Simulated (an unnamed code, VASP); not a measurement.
## AlRh in VASP and in the unnamed code

```
Rh Al
1.0
     4.18607    0.00000    0.00000
     0.00000    5.12687    0.00000
     0.00000    0.00000   20.04210
Rh Al
6 6
Direct
  0.00000 0.99201 0.35625
  0.50000 0.65401 0.40856
  0.00000 0.33159 0.47165
  0.50000 0.00174 0.52835
  0.00000 0.67933 0.59144
  0.50000 0.34133 0.64375
  0.00000 0.49453 0.35187
  0.50000 0.15800 0.40445
  0.00000 0.83161 0.47133
  0.50000 0.50172 0.52867
  0.00000 0.17533 0.59555
  0.50000 0.83880 0.64813
```

Alike in both runs: functional PBEsol; k mesh 10 × 8 × 1; occupations methfessel-paxton of order 1, width 0.1 eV; no spin polarisation.

The unnamed code relaxed the structure, and its values are those at the end. VASP's run is a single point on that final structure, the one shown.

|  | VASP | unnamed code |
| --- | --- | --- |
| version | VASP 6.6.1 | unnamed code |
| potentials or method | VASP PAW PBE potentials, release 64 (Rh_pv, Al), cutoff 400 eV | scalar-relativistic, plane waves, PAW |
| valence electrons in the cell | 108 | 120 |

VASP gave:

```
gap on the k mesh at the Fermi level (eV) : none
rms of the force components (eV/Å)        : 0.008
```

What did the unnamed code give for the same quantities?

gap on the k mesh at the Fermi level (eV): none; rms of the force components (eV/Å): 0.003.

VASP's potentials were made for PBE, not for PBEsol, and the unnamed code warns of the same on its side. A gap of «none» marks a metal or a gap that the smearing closes. VASP's potentials hold 108 valence electrons a cell and the unnamed code's 120, so a difference there can come from the potentials and not from the codes.

Cost of the runs:

- unnamed code: 15 s of wall time on 1 NVIDIA H100 GPU, with 2 threads of an AMD EPYC 7R13 (Zen 3).

Each time is that of a single run on a host shared with other jobs, which can slow it. The unnamed code's time covers its whole relaxation, of 5 steps. The unnamed code was a development build.
